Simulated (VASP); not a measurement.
Input of a VASP 6.6.1 run:

The input POSCAR:

```
MgSe
1.0
    0.0700375597      2.9841082162      2.9841082162
    2.9841082162      0.0700375597      2.9841082162
    2.9841082162      2.9841082162      0.0700375597
Mg Se
1 1
Direct
    0.0022308794      0.0022308794      0.0022308794
    0.2477691206      0.2477691206      0.2477691206
```

Contents of INCAR.step1:

```
SYSTEM = MgSe
PREC = Accurate
ENCUT = 520
EDIFF = 1E-5
ISMEAR = 0
SIGMA = 0.01
LREAL = .False.
LASPH = .True.
NELM = 120
ALGO = Normal
ISIF = 2
LWAVE = .True.
LCHARG = .False.
GGA = PE
NBANDS = 11
GGA_COMPAT = .False.
```

Contents of INCAR.step2:

```
SYSTEM = MgSe
PREC = Accurate
ENCUT = 520
EDIFF = 1E-6
ISMEAR = 0
SIGMA = 0.01
LREAL = .False.
LASPH = .True.
NELM = 120
ALGO = Normal
ISIF = 2
LWAVE = .False.
LCHARG = .False.
GGA = PE
LHFCALC = .True.
HFSCREEN = 0.2079
PRECFOCK = Normal
ISTART = 1
NBANDS = 11
GGA_COMPAT = .False.
```

KPOINTS

```
Automatic mesh
0
Gamma
  6 6 6
  0 0 0
```

Potentials or basis: VASP PAW PBE potentials, release 64 (Mg, Se).

Launch:

```bash
$ cat potpaw_PBE.64/Mg/POTCAR potpaw_PBE.64/Se/POTCAR > POTCAR
$ cp INCAR.step1 INCAR
$ mpirun -np 1 vasp_std > vasp.out
$ cp INCAR.step2 INCAR
$ mpirun -np 1 vasp_std > vasp.out
```

(1) What does it give for the largest force?

(2) Predict the pressure.

(3) Estimate the band gap on the k mesh.

Results:

(1) 0.004 eV/Å.

(2) 1.2 GPa.

(3) 3.62 eV.

Caveat: the cell differs from its parent crystal (epitaxial 111 strain -2.0%); the structure was generated, so it needn't be the stable form of MgSe; the PAW data sets were made with another functional, which shifts forces and pressure a little.

The HSE06 single point behind this (2 atoms in its input) needed 9.7 min of wall time on one MPI rank of Intel Xeon 6975P-C (Granite Rapids). The host was shared with other jobs.
